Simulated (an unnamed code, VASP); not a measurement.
# Two plane-wave programs on Si4Ru

```xyz
5
Lattice="2.9984 0.0000 0.0000 0.0000 2.9984 0.0000 0.0000 0.0000 8.2007" Properties=species:S:1:pos:R:3 pbc="T T T"
Si    1.4992    1.4992    6.9655
Si    1.4992    1.4992    1.2352
Si    0.0000    0.0000    2.6251
Si    0.0000    0.0000    5.5756
Ru    1.4992    1.4992    4.1003
```

Alike in both runs: functional PBE; k mesh 4 × 4 × 4; occupations gaussian, width 0.1 eV; no spin polarisation.

The unnamed code relaxed the structure, and its values are those at the end. VASP's run is a single point on that final structure, the one shown.

|  | VASP | unnamed code |
| --- | --- | --- |
| version | VASP 6.6.1 | unnamed code |
| potentials or method | VASP PAW PBE potentials, release 64 (Si, Ru_pv) | scalar-relativistic, plane waves, PAW |
| plane-wave cutoff (eV) | 520 | 420 |
| valence electrons in the cell | 30 | 32 |

VASP gave:

* gap on the k mesh at the Fermi level (eV): none
* pressure (GPa): -0.1
* rms of the force components (eV/Å): 0.012

Which values does the unnamed code return?

gap on the k mesh at the Fermi level (eV): none; pressure (GPa): 0.0; rms of the force components (eV/Å): 0.014.

A gap of «none» marks a metal or a gap that the smearing closes. With one functional, cell and mesh, what is left measures potentials, basis and numerics. VASP's potentials hold 30 valence electrons a cell and the unnamed code's 32, so a difference there can come from the potentials and not from the codes.

The k mesh is coarse, so the values compare programs but aren't converged.

Time and hardware:

- unnamed code: 67 s of wall time on 1 thread of an Intel Xeon Platinum 8259CL (Skylake/Cascade Lake), started by `dft run input.yaml --threads 1 --pin off --max-ram 2560MiB --backend cpu --events-out ev --progress --plain --runs-dir out`.

Each time is that of a single run on a host shared with other jobs, which can slow it. The unnamed code's time covers its whole relaxation, of 21 steps. The unnamed code was a development build.
